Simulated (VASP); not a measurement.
Write the native input for VASP 6.6.1 that does the following.

```
Task                   : single point
Functional             : PBE
Potentials or basis    : VASP PAW PBE potentials, release 64 (Ta_pv, Br)
Cutoff                 : 500 eV
k mesh                 : 4 × 4 × 4
Occupations            : gaussian, width 0.1 eV
Spin                   : collinear spin
Starting moments       : [1.0, 1.0, 1.0, 1.0, 0.0] μB
Dipole correction      : no
Further INCAR settings : ALGO = Normal; EDIFF = 1e-06; NBANDS = 38
```

The structure of Ta4Br lies in POSCAR:

```
Ta4Br
1.0
    4.4873677000      0.0000000000      0.0000000000
    0.0000000000      4.4873677000      0.0000000000
    0.0000000000      0.0000000000      4.4873677000
Ta Br
4 1
Direct
    0.0000000000      0.5000000000      0.5000000000
    0.5000000000      0.5000000000      0.0000000000
    0.5000000000      0.0000000000      0.5000000000
    0.0000000000      0.0000000000      0.0000000000
    0.5000000000      0.5000000000      0.5000000000
```

The cell was generated, and may not be a known phase.

The input as run:

INCAR

```
PREC     = Accurate       # precision mode
ENCUT    = 500            # plane-wave cutoff, eV
EDIFF    = 1E-6           # SCF threshold, eV
ISMEAR   = 0              # smearing method
SIGMA    = 0.1            # smearing width, eV
LREAL    = False          # projectors in reciprocal space
LASPH    = True           # aspherical terms in the spheres
NELM     = 200            # most SCF steps
ALGO     = Normal         # electronic algorithm
ISIF     = 2              # what is computed and relaxed
LWAVE    = False          # write WAVECAR
LCHARG   = False          # write CHGCAR
ISPIN    = 2              # spin polarisation
MAGMOM   = 1 1 1 1 0      # initial moments
LORBIT   = 11             # projections on sites
LMAXMIX  = 4              # l up to which the mixer works
GGA      = PE             # functional
NBANDS   = 38             # bands
GGA_COMPAT= False
```

KPOINTS

```
regular mesh
0
Gamma
  4 4 4
```

Potentials or basis: VASP PAW PBE potentials, release 64 (Ta_pv, Br).

Command:

```console
$ cat potpaw_PBE.64/Ta_pv/POTCAR potpaw_PBE.64/Br/POTCAR > POTCAR
$ mpirun -np 1 vasp_std > vasp.out
```

Results of the run:

```yaml
Pressure: 28.2 GPa
Net_moment: 0.01 μB per cell
Valence_electrons_inside_the_program's_atomic_spheres: Ta 9.11, 8.57 (each value once); Br 5.66
```

Caveat: the cell stands under pressure.

Wall time 40 s on 1 thread of Intel Xeon 8481C, with other jobs on the host, peak memory 0.26 GiB.
